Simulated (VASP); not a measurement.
## ZrTiO4: single point with LDA

The system is ZrTiO4.

```
Zr Ti O
1.0
     4.74274    0.00000    0.00000
     0.00000    5.10380    0.00000
     0.00000    0.00000    5.65073
Zr Ti O
2 2 8
Direct
  0.00000 0.50000 0.41937
  0.50000 0.00000 0.58063
  0.00000 0.00000 0.07241
  0.50000 0.50000 0.92759
  0.73441 0.17511 0.87921
  0.76559 0.67511 0.12079
  0.23441 0.32489 0.12079
  0.26559 0.82489 0.87921
  0.28491 0.34141 0.64592
  0.21509 0.84141 0.35408
  0.78491 0.15859 0.35408
  0.71509 0.65859 0.64592
```

```
Program                : VASP 6.6.1
Task                   : single point
Functional             : LDA
Potentials or basis    : VASP PAW LDA potentials, release 64 (Zr_sv, Ti_sv, O)
Cutoff                 : 600 eV
k mesh                 : 6 × 6 × 4
Occupations            : gaussian, width 0.02 eV
Spin                   : no spin polarisation
Dipole correction      : no
Further INCAR settings : ALGO = Normal; EDIFF = 1e-06; NBANDS = 60
```

| Quantity | Value |
| --- | --- |
| Pressure | -7.0 GPa |
| Largest force | 0.045 eV/Å |
| Band gap on the k mesh | 2.62 eV |

Forces in eV/Å, atoms in the order of the input:
```
Zr   0.000  0.000 -0.017
Zr   0.000  0.000  0.017
Ti   0.000  0.000  0.039
Ti   0.000  0.000 -0.039
O   -0.022  0.013 -0.037
O    0.022  0.013  0.037
O   -0.022 -0.013  0.037
O    0.022 -0.013 -0.037
O   -0.003  0.010  0.021
O    0.003  0.010 -0.021
O   -0.003 -0.010 -0.021
O    0.003 -0.010  0.021
```

Stress tensor (GPa, compression positive):
```
-7.14  0.00  0.00
 0.00 -7.04  0.00
 0.00  0.00 -6.78
```

Levels at points of the mesh, in eV from the valence-band top:
```
           k point  band 45  band 46  band 47  band 48  band 49  band 50  band 51  band 52
(0.00, 0.00, 0.00)    -0.48    -0.40    -0.08     0.00     2.62     2.93     3.06     3.52
(0.50, 0.00, 0.00)    -0.42    -0.42    -0.26    -0.26     3.00     3.00     3.58     3.58
(0.00, 0.50, 0.00)    -0.45    -0.45    -0.18    -0.18     2.70     2.70     3.59     3.59
(0.50, 0.50, 0.00)    -0.42    -0.42    -0.38    -0.38     3.13     3.13     3.27     3.27
(0.00, 0.00, 0.50)    -0.96    -0.93    -0.18    -0.09     2.70     3.16     3.31     3.48
(0.50, 0.00, 0.50)    -0.55    -0.55    -0.34    -0.34     2.89     2.89     3.31     3.31
(0.00, 0.50, 0.50)    -0.47    -0.47    -0.31    -0.31     2.83     2.83     3.53     3.53
(0.50, 0.50, 0.50)    -0.79    -0.79    -0.78    -0.78     3.11     3.11     3.19     3.19
```

Wall time 11 min on 1 thread of Intel Xeon 8259CL, with other jobs on the host, peak memory 0.49 GiB.

Caveat: the cell stands under tension. A k mesh can miss the band edges.
